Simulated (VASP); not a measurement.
A run of VASP 6.6.1 is set up as follows.

Contents of POSCAR:

```
BeTe
1.0
    0.0133992450      2.8278797543      2.8278797543
    2.8278797543      0.0133992450      2.8278797543
    2.8278797543      2.8278797543      0.0133992450
Be Te
1 1
Direct
    0.0002644529      0.0002644529      0.0002644529
    0.2497355471      0.2497355471      0.2497355471
```

Contents of INCAR.step1:

```
PREC = Accurate ; ENCUT = 520
ISMEAR = 0 ; SIGMA = 0.01
LREAL = F ; LASPH = T
NELM = 60 ; NBANDS = 11
GGA = PE ; ALGO = Normal
EDIFF = 1E-4 ; LWAVE = T
LCHARG = F
```

INCAR.step2

```
PREC = Accurate ; ENCUT = 520
EDIFF = 1E-6 ; ISMEAR = 0
SIGMA = 0.01 ; LREAL = F
LASPH = T ; NELM = 60
ALGO = Normal ; ISIF = 2
LWAVE = F ; LCHARG = T
METAGGA = R2SCAN ; LMIXTAU = T
LELF = T ; LVHAR = T
NBANDS = 11 ; ISTART = 1
```

KPOINTS

```
regular mesh
0
Gamma
  8 8 8
```

Potentials or basis: VASP PAW PBE potentials, release 64 (Be, Te).

Run with:

```bash
$ cat potpaw_PBE.64/Be/POTCAR potpaw_PBE.64/Te/POTCAR > POTCAR
$ cp INCAR.step1 INCAR
$ mpirun -np 1 vasp_std > vasp.out
$ cp INCAR.step2 INCAR
$ mpirun -np 1 vasp_std > vasp.out
```

Q: Estimate the pressure.

A: 0.7 GPa.

Q: Predict the band gap on the k mesh.

A: 2.33 eV (least direct gap 3.95 eV).

Stress tensor (GPa, compression positive):
```
 0.65 -0.25 -0.25
-0.25  0.65 -0.25
-0.25 -0.25  0.65
```

Caveat: the cell differs from its parent crystal (epitaxial 111 strain -0.5%); the PAW data sets were made with another functional, which shifts forces and pressure a little; spin-orbit coupling is left out, which moves the levels of the heavy elements. A k mesh can miss the band edges.

Cost: the r2SCAN single point behind this (2 atoms in its input) needed 44 s on one MPI rank of Intel Xeon 6975P-C (Granite Rapids). The host was shared, so the time is rough.
